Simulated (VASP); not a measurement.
CsRb3Tb: single point with PBE

The system is CsRb3Tb.

```
Cs Rb Tb
1.0
     5.61006    0.00000    0.00000
     0.00000    5.61006    0.00000
     0.00000    0.00000    5.61006
Cs Rb Tb
1 3 1
Direct
  0.00000 0.00000 0.00000
  0.00000 0.50000 0.50000
  0.50000 0.00000 0.50000
  0.50000 0.50000 0.00000
  0.50000 0.50000 0.50000
```

The cell was generated, and may not be a known phase.

```yaml
Program: VASP 6.6.1
Task: single point
Functional: PBE
Potentials_or_basis: VASP PAW PBE potentials, release 64 (Cs_sv, Rb_sv, Tb)
Cutoff: 690 eV
k_mesh: 4 × 4 × 4
Occupations: gaussian, width 0.1 eV
Spin: no spin polarisation
Dipole_correction: no
Second_try: not_converged
Further_INCAR_settings: ALGO = All; EDIFF = 1e-06; NBANDS = 36
```

| Property | Result |
| --- | --- |
| Pressure | 9.4 GPa |
| Band gap on the k mesh | zero (an odd number of electrons rules out a gap without spin polarisation) |

Levels at points of the mesh, in eV from the Fermi level:
```tsv
k point	band 25	band 26	band 27	band 28	band 29	band 30
(0.00, 0.00, 0.00)	-0.34	-0.34	-0.03	-0.03	-0.03	0.05
(0.50, 0.00, 0.00)	-0.13	-0.06	0.01	0.01	0.02	0.03
(0.50, 0.50, 0.00)	-0.10	-0.05	-0.05	0.03	0.11	0.11
(0.50, 0.50, 0.50)	-0.16	-0.16	-0.14	0.27	0.27	0.27
```

It took 5.4 min on 4 MPI ranks on Intel(R) Xeon(R) Platinum 8259CL CPU @ 2.50GHz (Skylake/Cascade Lake) (shared host), peak memory 0.46 GiB a rank.

Caveat: the cell stands under pressure; spin-orbit coupling is left out, which moves the levels of the heavy elements; semilocal functionals describe open f shells poorly, which spoils levels, moments and volumes. Spin polarisation is off, so any magnetic state and its effect on volume and gap are missing.
